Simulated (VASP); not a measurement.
# Ru (P6_3/mmc) in VASP: single point with PBEsol

Aim: the single point of Ru with PBEsol.

All numbers are computed with VASP 6.6.1; they aren't measurements. Logs are shortened: lines on timing, memory, paths and dates and some standing lists are left out, and cuts for length are marked.

## 1. The cell of the first run

The structure is hexagonal, space group P6_3/mmc (No. 194). Conventional cell: a = 2.689 Å, b = 2.689 Å, c = 4.254 Å, α = 90.00°, β = 90.00°, γ = 120.00°. Ru (site symmetry -6m2) has 12 Ru at 2.63 to 2.69 Å within 3.5 Å.

## 2. Single point, PBEsol

Contents of POSCAR:

```
Ru
1.0
    2.6887303553      0.0000000000      0.0000000000
   -1.3443651777      2.3285087916      0.0000000000
    0.0000000000      0.0000000000      4.2536191162
Ru
2
Direct
    0.3333333333      0.6666666667      0.7500000000
    0.6666666667      0.3333333333      0.2500000000
```

Contents of INCAR.step1:

```
PREC = Accurate
ENCUT = 400
EDIFF = 1E-6
ISMEAR = 0
SIGMA = 0.05
LREAL = F
LASPH = T
NELM = 120
ALGO = Normal
ISIF = 2
LWAVE = F
LCHARG = T
LMAXMIX = 4
GGA = PS
NBANDS = 21
GGA_COMPAT = F
NEDOS = 2001
LORBIT = 11
```

Contents of KPOINTS.step1:

```
Automatic mesh
0
Gamma
  18 18 10
```

Contents of INCAR.step2:

```
PREC = Accurate
ENCUT = 400
EDIFF = 1E-6
ISMEAR = -5
SIGMA = 0.05
LREAL = F
LASPH = T
NELM = 120
ALGO = Normal
ISIF = 2
LWAVE = F
LCHARG = F
LMAXMIX = 4
GGA = PS
LORBIT = 11
NEDOS = 1001
ICHARG = 11
GGA_COMPAT = F
```

Contents of KPOINTS.step2:

```
Automatic mesh
0
Gamma
  27 27 15
```

Potentials or basis: VASP PAW PBE potentials, release 64 (Ru_pv).

The run is started by

```
$ cat potpaw_PBE.64/Ru_pv/POTCAR > POTCAR
$ cp INCAR.step1 INCAR
$ cp KPOINTS.step1 KPOINTS
$ mpirun -np 1 vasp_std > vasp.out
$ cp INCAR.step2 INCAR
$ cp KPOINTS.step2 KPOINTS
$ mpirun -np 1 vasp_std > vasp.out
```

OUTCAR:

```text
PREC = Accurate
   ENCUT = 400
   EDIFF = 1E-6
   ISMEAR = -5
   LREAL = F
   LASPH = T
   NELM = 120
   ISIF = 2
   GGA = PS
   LORBIT = 11
   ICHARG = 11

 ion  position               nearest neighbor table
   1  0.333  0.667  0.750-   2 2.63   2 2.63   2 2.63   2 2.63   2 2.63   2 2.63
   2  0.667  0.333  0.250-   1 2.63   1 2.63   1 2.63   1 2.63   1 2.63   1 2.63

  LATTYP: Found a hexagonal cell.
 ALAT       =     2.6887303553
 C/A-ratio  =     1.5820177385

  Lattice vectors:

 A1 = (   2.6887303553,   0.0000000000,   0.0000000000)
 A2 = (  -1.3443651777,   2.3285087916,   0.0000000000)
 A3 = (   0.0000000000,   0.0000000000,   4.2536191162)

Analysis of symmetry for initial positions (statically):
=====================================================================
 Subroutine PRICEL returns:
 Original cell was already a primitive cell.

 Routine SETGRP: Setting up the symmetry group for a
 hexagonal supercell.

 Subroutine GETGRP returns: Found 24 space group operations
 (whereof 12 operations were pure point group operations)
 out of a pool of 24 trial point group operations.

The static configuration has the point symmetry D_3d.
 The point group associated with its full space group is D_6h.

Analysis of symmetry for dynamics (positions and initial velocities):
=====================================================================
 Subroutine PRICEL returns:
 Original cell was already a primitive cell.

 Routine SETGRP: Setting up the symmetry group for a
 hexagonal supercell.

 Subroutine GETGRP returns: Found 24 space group operations
 (whereof 12 operations were pure point group operations)
 out of a pool of 24 trial point group operations.

The dynamic configuration has the point symmetry D_3d.
 The point group associated with its full space group is D_6h.

 Subroutine INISYM returns: Found 24 space group operations
 (whereof 12 operations are pure point group operations),
 and found     1 'primitive' translations

----------------------------------------------------------------------------------------

                                     Primitive cell

  volume of cell :      26.6308

  direct lattice vectors                    reciprocal lattice vectors
     2.688730355  0.000000000  0.000000000     0.371922755  0.214729702  0.000000000
    -1.344365178  2.328508792  0.000000000     0.000000000  0.429459405  0.000000000
     0.000000000  0.000000000  4.253619116     0.000000000  0.000000000  0.235093922

  length of vectors
     2.688730355  2.688730355  4.253619116     0.429459405  0.429459405  0.235093922

  position of ions in fractional coordinates (direct lattice)
     0.333333333  0.666666667  0.750000000
     0.666666667  0.333333333  0.250000000

  ion indices of the primitive-cell ions
   primitive index   ion index
                 1           1
                 2           2

----------------------------------------------------------------------------------------

 KPOINTS: Automatic mesh

Automatic generation of k-mesh.
 Grid dimensions read from file:
 generate k-points for:   27   27   15

 Generating k-lattice:

  Cartesian coordinates                     Fractional coordinates (reciprocal lattice)
     0.013774917  0.007952952  0.000000000     0.037037037  0.000000000  0.000000000
     0.000000000  0.015905904  0.000000000     0.000000000  0.037037037  0.000000000
     0.000000000  0.000000000  0.015672928     0.000000000  0.000000000  0.066666667

  Length of vectors
     0.015905904  0.015905904  0.015672928

  Shift w.r.t. Gamma in fractional coordinates (k-lattice)
     0.000000000  0.000000000  0.000000000

 TETIRR: Found  10722 inequivalent tetrahedra from    65610

 Subroutine IBZKPT returns following result:
 ===========================================

 Found    600 irreducible k-points:

 Following reciprocal coordinates:
            Coordinates               Weight
  0.000000  0.000000  0.000000      1.000000
  0.037037  0.000000  0.000000      6.000000
  0.074074  0.000000  0.000000      6.000000
  0.111111  0.000000  0.000000      6.000000
  0.148148  0.000000  0.000000      6.000000
  0.185185  0.000000  0.000000      6.000000
[... 16 lines left out ...]
  0.333333  0.037037  0.000000     12.000000
  0.370370  0.037037  0.000000     12.000000
 [... further k-points ...]
   k-points           NKPTS =    600   k-points in BZ     NKDIM =    600   number of bands    NBANDS=     18
   number of dos      NEDOS =   1001   number of ions     NIONS =      2
   total plane-waves  NPLWV =   9072
   dimension x,y,z NGX =    18 NGY =   18 NGZ =   28
   dimension x,y,z NGXF=    36 NGYF=   36 NGZF=   56
   ions per type =               2
   NGX,Y,Z   is equivalent  to a cutoff of  11.13, 11.13, 10.94 a.u.
   NGXF,Y,Z  is equivalent  to a cutoff of  22.26, 22.26, 21.89 a.u.
 SYSTEM =  unknown system
   PREC   = accura    normal or accurate (medium, high low for compatibility)
   ISTART =      0    job   : 0-new  1-cont  2-samecut
   ICHARG =     11    charge: 1-file 2-atom 10-const
   ISPIN  =      1    spin polarized calculation?
   LNONCOLLINEAR =      F non collinear calculations
   LSORBIT =      F    spin-orbit coupling
   LASPH  =      T    aspherical Exc in radial PAW
   ENCUT  =  400.0 eV  29.40 Ry    5.42 a.u.   4.38  4.38  6.94*2*pi/ulx,y,z
   NELM   =    120;   NELMIN=  2; NELMDL=  0     # of ELM steps
   EDIFF  = 0.1E-05   stopping-criterion for ELM
   LREAL  =      F    real-space projection
   EDIFFG = 0.1E-04   stopping-criterion for IOM
   NSW    =      0    number of steps for IOM
   IBRION =     -1    ionic relax: 0-MD 1-quasi-New 2-CG
   NFREE  =      0    steps in history (QN), initial steepest desc. (CG)
   ISIF   =      2    stress and relaxation
   ISYM   =      2    0-nonsym 1-usesym 2-fastsym
   POTIM  = 0.5000    time-step for ionic-motion
   TEBEG  =    0.0;   TEEND  =   0.0 temperature during run
   PSTRESS=    0.0 pullay stress
   NELECT =      28.0000    total number of electrons
   NUPDOWN=      -1.0000    fix difference up-down
   EMIN   =  10.00;   EMAX   =-10.00  energy-range for DOS
   EFERMI =   0.00;   METHOD = LEGACY
   ISMEAR =    -5;   SIGMA  =   0.05  broadening in eV -4-tet -1-fermi 0-gaus
   EFERMI_NEDOS =   21; number of points for ismear=-14 and -15
   IALGO  =     38    algorithm
   IMIX   =      4    mixing-type and parameters
     AMIX     =   0.40;   BMIX     =  1.00
     AMIX_MAG =   1.60;   BMIX_MAG =  1.00
  volume/ion in A,a.u.               =      13.32        89.86
  Fermi-wavevector in a.u.,A,eV,Ry     =   1.664688  3.145805 37.704291  2.771187
  Thomas-Fermi vector in A             =   2.751189
   LORBIT       =     11    0 simple, 1 ext, 2 COOP (PROOUT), +10 PAW based schemes
   GGA     = PS    functional components
   LHFCALC =     F    Hartree Fock is set to
   AEXX    =    0.0000 exact exchange contribution
   IVDW    =     0    specifies the selected vdW correction
   LEPSILON=     F    determine dielectric tensor
   LRPA    =     F    only Hartree local field effects (RPA)
 non-spin polarized calculation
 Fermi weights with tetrahedron method with Bloechl corrections
  energy-cutoff  :      400.00
  volume of cell :       26.63
 maximum number of plane-waves:       506
 NGX is ok and might be reduce to    18

 number of electron      28.0000009 magnetization

 Free energy of the ion-electron system (eV)
  ---------------------------------------------------
  ext. energy  EPLUGINS =         0.00000000
  ---------------------------------------------------
  free energy    TOTEN  =       -20.34103675 eV

  energy without entropy =      -20.34103675  energy(sigma->0) =      -20.34103675

 E-fermi :  13.0700     XC(G=0): -14.4014

 val. band max:       13.1080546535   @ k =   0.3704   0.0370   0.4000
 cond. band min:      13.0583061310   @ k =   0.2593   0.2222   0.0667
 fundamental gap:     -0.0497485226
 Fermi energy:        13.0700258096

 k-point     1 :       0.0000    0.0000    0.0000
  band No.  band energies     occupation
      1     -30.6162      2.00000
      2     -29.6154      2.00000
      3     -29.6154      2.00000
      4     -29.4335      2.00000
      5     -29.4335      2.00000
      6     -29.3888      2.00000
[... 10 lines left out ...]
     17      14.2900      0.00000
     18      14.3191      0.00000

 k-point     2 :       0.0370    0.0000    0.0000
  band No.  band energies     occupation
      1     -30.6113      2.00000
      2     -29.6259      2.00000
      3     -29.6191      2.00000
      4     -29.4451      2.00000
      5     -29.4350      2.00000
      6     -29.3916      2.00000
[... 10 lines left out ...]
     17      14.3115      0.00000
     18      15.1546      0.00000

 k-point     3 :       0.0741    0.0000    0.0000
  band No.  band energies     occupation
      1     -30.5964      2.00000
      2     -29.6581      2.00000
      3     -29.6298      2.00000
      4     -29.4783      2.00000
      5     -29.4394      2.00000
      6     -29.3986      2.00000
[... 10 lines left out ...]
     17      14.3711      0.00000
     18      16.0509      0.00000

 k-point     4 :       0.1111    0.0000    0.0000
  band No.  band energies     occupation
      1     -30.5720      2.00000
      2     -29.7095      2.00000
      3     -29.6464      2.00000
      4     -29.5312      2.00000
      5     -29.4467      2.00000
      6     -29.4104      2.00000
[... 375 lines left out ...]
      4     -29.7931      2.00000
      5     -29.5571      2.00000
      6     -29.5259      2.00000
[... 10 lines left out ...]
     17      14.9154      0.00000
     18      22.2916      0.00000

 k-point    23 :       0.3333    0.0370    0.0000
  band No.  band energies     occupation
      1     -30.2550      2.00000
      2     -30.2474      2.00000
      3     -30.0661      2.00000
      4     -29.8188      2.00000
      5     -29.5952      2.00000
      6     -29.5397      2.00000
[... 10 lines left out ...]
     17      14.9630      0.00000
     18      22.8072      0.00000

 k-point    24 :       0.3704    0.0370    0.0000
  band No.  band energies     occupation
      1     -30.3222      2.00000
      2     -30.1920      2.00000
      3     -30.1264      2.00000
      4     -29.8401      2.00000
      5     -29.6336      2.00000
      6     -29.5512      2.00000
[... 10 lines left out ...]
     17      15.1139      0.00000
     18      22.0421      0.00000

 [... further k-points ...]
[... 5 lines left out ...]
  --------------------------------------------------------------------------------------
  -------------------------------------------------------------------------------------
  Total       -0.1330435     -0.1330435     -0.5256905      0.0000000     -0.0000000     -0.0000000
  in kB       -8.0042450     -8.0042450    -31.6269265      0.0000000     -0.0000000     -0.0000000
  external PRESSURE =     -15.8784722 kB  Pullay stress =       0.0000000 kB

 VOLUME and BASIS-vectors are now :
 -----------------------------------------------------------------------------
  energy-cutoff  :      400.00
  volume of cell :       26.63
      direct lattice vectors                 reciprocal lattice vectors
     2.688730355  0.000000000  0.000000000     0.371922755  0.214729702  0.000000000
    -1.344365178  2.328508792  0.000000000     0.000000000  0.429459405  0.000000000
     0.000000000  0.000000000  4.253619116     0.000000000  0.000000000  0.235093922

 POSITION                                       TOTAL-FORCE (eV/Angst)
 -----------------------------------------------------------------------------------
     -0.00000      1.55234      3.19021         0.000000     -0.000000      0.000000
      1.34437      0.77617      1.06340        -0.000000      0.000000      0.000000
 -----------------------------------------------------------------------------------
    total drift:                                0.000000     -0.000000      0.000000

  FREE ENERGIE OF THE ION-ELECTRON SYSTEM (eV)
  ---------------------------------------------------
  free  energy   TOTEN  =       -20.3410367473 eV

  energy  without entropy=      -20.3410367473  energy(sigma->0) =      -20.34103675

 total charge

# of ion       s       p       d       tot
------------------------------------------
    1        0.412   6.332   5.961  12.704
    2        0.412   6.332   5.961  12.704
--------------------------------------------------
tot          0.823  12.663  11.922  25.408
```

It took 2.3 min on 1 thread of Intel Xeon (Emerald Rapids), shared host; peak memory 0.29 GiB.

Results:

| Quantity | Value |
| --- | --- |
| Valence electrons inside the program's atomic spheres | Ru 12.70 |

Levels at points of the mesh, in eV from the Fermi level:
```tsv
k point	band 11	band 12	band 13	band 14	band 15	band 16	band 17	band 18
(0.00, 0.00, 0.00)	-2.51	-1.98	-1.98	-1.44	-1.44	1.22	1.22	1.25
```

Caveat: the PAW data sets were made with another functional, which shifts forces and pressure a little.
